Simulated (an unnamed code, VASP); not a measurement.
**One calculation of HfO2, two programs**

```
Hf O
1.0
     0.00000    2.54760    2.54760
     2.54760    0.00000    2.54760
     2.54760    2.54760    0.00000
Hf O
1 2
Direct
  0.00000 0.00000 0.00000
  0.25000 0.25000 0.25000
  0.75000 0.75000 0.75000
```

Alike in both runs: functional PBE; k mesh 8 × 8 × 8; occupations gaussian, width 0.1 eV; no spin polarisation.

The unnamed code relaxed the structure, and its values are those at the end. VASP's run is a single point on that final structure, the one shown.

|  | VASP | unnamed code |
| --- | --- | --- |
| version | VASP 6.6.1 | unnamed code |
| potentials or method | VASP PAW PBE potentials, release 64 (Hf_pv, O) | scalar-relativistic, plane waves, PAW |
| plane-wave cutoff (eV) | 600 | 420 |
| valence electrons in the cell | 22 | 38 |

VASP gave:

- gap on the k mesh at the Fermi level (eV): 3.76
- least direct gap on the mesh (eV): 3.76
- pressure (GPa): -3.5

Q: Which values does the unnamed code return?

A: gap on the k mesh at the Fermi level (eV): 3.75; least direct gap on the mesh (eV): 3.75; pressure (GPa): 0.3.

The functional is the same, so the differences come from potentials, cutoffs and numerics. VASP's potentials hold 22 valence electrons a cell and the unnamed code's 38, so a difference there can come from the potentials and not from the codes.

Spin-orbit coupling is off throughout.

Run times:

|  | unnamed code | VASP |
| --- | --- | --- |
| wall time | 2.7 s | not given |
| run on | 2 threads | 1 core |
| processor | AMD EPYC 7R13 (Zen 3) | Intel Xeon 8259CL |
| launch command | `dft run input.yaml --threads 2 --pin off --max-ram 22528MiB --backend cpu --events-out ev --progress --plain --runs-dir out` | `mpirun -np 1 vasp_std > vasp.out` |

Each time is that of a single run on a host shared with other jobs, which can slow it. The unnamed code's time covers its whole relaxation, of 4 steps. The unnamed code was a development build. These times show the scale of the cost.
